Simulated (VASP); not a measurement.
Wanted: the native input for a VASP 6.6.1 run.

```yaml
Task: single point
Functional: PBE
Dispersion: D3(BJ)
Potentials_or_basis: VASP PAW PBE potentials, release 64 (C, F)
Cutoff: 520 eV
k_mesh: 12 × 12 × 1
Occupations: gaussian, width 0.03 eV
Spin: no spin polarisation
Dipole_correction: yes
Further_INCAR_settings: ALGO = Normal; EDIFF = 1e-06; NBANDS = 39; NELMDL = -8
```

The structure of C5F (f.d3) lies in POSCAR:

```
C5F
1.0
    2.5151588677      0.0000000288      0.0000000000
   -1.2575794588      2.1781914596      0.0000000000
    0.0000000000      0.0000000000     25.2478695664
C F
10 2
Direct
    1.0000000000      0.0000000000      0.3272098714
    0.6666666667      0.3333333333      0.3472033873
    0.6666666667      0.3333333333      0.4084636124
    0.3333333333      0.6666666667      0.4288147733
    0.3333333333      0.6666666667      0.4898292777
    0.0000000000      0.0000000000      0.5101727007
    0.0000000000      0.0000000000      0.5711872058
    0.6666666667      0.3333333333      0.5915383663
    0.6666666667      0.3333333333      0.6527985916
    0.3333333333      0.6666666667      0.6727921070
    0.3333333333      0.6666666667      0.7270404922
    1.0000000000      0.0000000000      0.2729614862
```

These files were run (other wordings do the same):

INCAR

```
SYSTEM = C5F
PREC     = Accurate       ! precision mode
ENCUT    = 520            ! plane-wave cutoff, eV
EDIFF    = 1E-6           ! SCF threshold, eV
ISMEAR   = 0              ! smearing method
SIGMA    = 0.03           ! smearing width, eV
LREAL    = .False.        ! projectors in reciprocal space
LASPH    = .True.         ! aspherical terms in the spheres
NELM     = 120            ! most SCF steps
ALGO     = Normal         ! electronic algorithm
ISIF     = 2              ! what is computed and relaxed
LWAVE    = .False.        ! write WAVECAR
LCHARG   = .True.         ! write CHGCAR
LDIPOL   = .True.       
IDIPOL   = 3            
DIPOL    = 0.5 0.5 0.500
GGA      = PE             ! functional
IVDW     = 12             ! dispersion correction
LELF     = .True.         ! ELF
LVHAR    = .True.       
LVACPOTAV= .True.       
NBANDS   = 39             ! bands
GGA_COMPAT= .False.      
NELMDL   = -8
```

KPOINTS

```
regular mesh
0
Gamma
  12 12 1
  0 0 0
```

Potentials or basis: VASP PAW PBE potentials, release 64 (C, F).

Run with:

```bash
$ cat potpaw_PBE.64/C/POTCAR potpaw_PBE.64/F/POTCAR > POTCAR
$ mpirun -np 1 vasp_std > vasp.out
```

It gave:

```json
{
  "Largest force": "0.354 eV/Å",
  "Band gap on the k mesh": "4.45 eV, indirect (least direct gap 4.67 eV)",
  "Dispersion energy per atom": "-0.151 eV"
}
```

It took 2.7 min on 1 thread of Intel(R) Xeon(R) Platinum 8488C (Sapphire Rapids) (shared host), peak memory 0.27 GiB.
